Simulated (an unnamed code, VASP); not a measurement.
This is a calculation of Ta3Cu for VASP 6.6.1.

The input INCAR:

```
SYSTEM = Ta3Cu
ALGO = Fast
EDIFF = 1E-7
ENCUT = 520
GGA = PS
ISIF = 2
ISMEAR = -1
LASPH = .True.
LCHARG = .False.
LREAL = .False.
LWAVE = .False.
NBANDS = 30
NELM = 100
PREC = Accurate
SIGMA = 0.05
```

File KPOINTS:

```
k-points
0
Gamma
  9 9 9
  0 0 0
```

The input POSCAR:

```
Ta3Cu
1.0
   -2.0065070000      2.0065070000      4.2081700000
    2.0065070000     -2.0065070000      4.2081700000
    2.0065070000      2.0065070000     -4.2081700000
Ta Cu
3 1
Direct
    0.5018490000      0.4935900000     -0.0082050000
    0.2539650000      0.7497910000      0.4980540000
    0.7401210000      0.2482150000      0.4969300000
   -0.0005630000     -0.0013240000     -0.0062980000
```

Potentials or basis: VASP PAW PBE potentials, release 64 (Ta_pv, Cu).

Run with:

```sh
$ cat potpaw_PBE.64/Ta_pv/POTCAR potpaw_PBE.64/Cu/POTCAR > POTCAR
$ mpirun -np 1 vasp_std > vasp.out
```

Q: Set up the same calculation for the unnamed code. Potentials there: all-electron LAPW, scalar-relativistic.

A: As run (the cutoff follows the program's own potentials):

input.yaml

```yaml
crystal:
  lattice:
    - [-2.006507, 2.006507, 4.20817]
    - [2.006507, -2.006507, 4.20817]
    - [2.006507, 2.006507, -4.20817]
  atoms:
    - { symbol: Ta, position: [0.501849, 0.49359, -0.008205] }
    - { symbol: Ta, position: [0.253965, 0.749791, 0.498054] }
    - { symbol: Ta, position: [0.740121, 0.248215, 0.49693] }
    - { symbol: Cu, position: [-0.000563, -0.001324, -0.006298] }
kpoints:
  mp_grid: { grid: [9, 9, 9] }
scf:
  occupations: { method: fermi_dirac, width: 0.05 }
hamiltonian:
  xc: pbesol
  pseudopotentials: { kind: all_electron, lapw: { basis_error: 0.001 } }
output:
  forces: true
  stress: true
  eigenvalues: true
  populations: true
```

Potentials or basis: all-electron LAPW, scalar-relativistic.

Run with:

```console
$ dft run input.yaml --threads 2 --pin off --max-ram 8192MiB --backend cpu --events-out ev --progress --plain --runs-dir out
```

Both were run:

|  | VASP | unnamed code | unnamed code less VASP |
| --- | --- | --- | --- |
| gap on the k mesh at the Fermi level (eV) | none | none | - |
| pressure (GPa) | -5.8 | -6.1 | -0.34 |
| traceless stress, the component that is largest in VASP (GPa) | 0.52 | 0.47 | -0.051 |
| rms of the force components (eV/Å) | 0.235 | 0.235 | +0.0004 |

VASP's potentials were made for PBE, not for PBEsol. Atom by atom the forces differ by 0.001 eV/Å (rms over components). A gap of «none» marks a metal or a gap that the smearing closes. The unnamed code ran all-electron here, and VASP with PAW potentials.

Neither program's run includes spin-orbit coupling.

Time and hardware:

|  | VASP | unnamed code |
| --- | --- | --- |
| wall time | not given | 17 min |
| run on | 1 core | 2 threads |
| processor | Intel Xeon 6975P-C (Granite Rapids) | Arm Neoverse V2 |
| launch command | `mpirun -np 1 vasp_std > vasp.out` | `dft run input.yaml --threads 2 --pin off --max-ram 8192MiB --backend cpu --events-out ev --progress --plain --runs-dir out` |

Each time is that of a single run on a host shared with other jobs, which can slow it. A run may also have computed things that aren't shown. The unnamed code was a development build. These times show the scale of the cost.
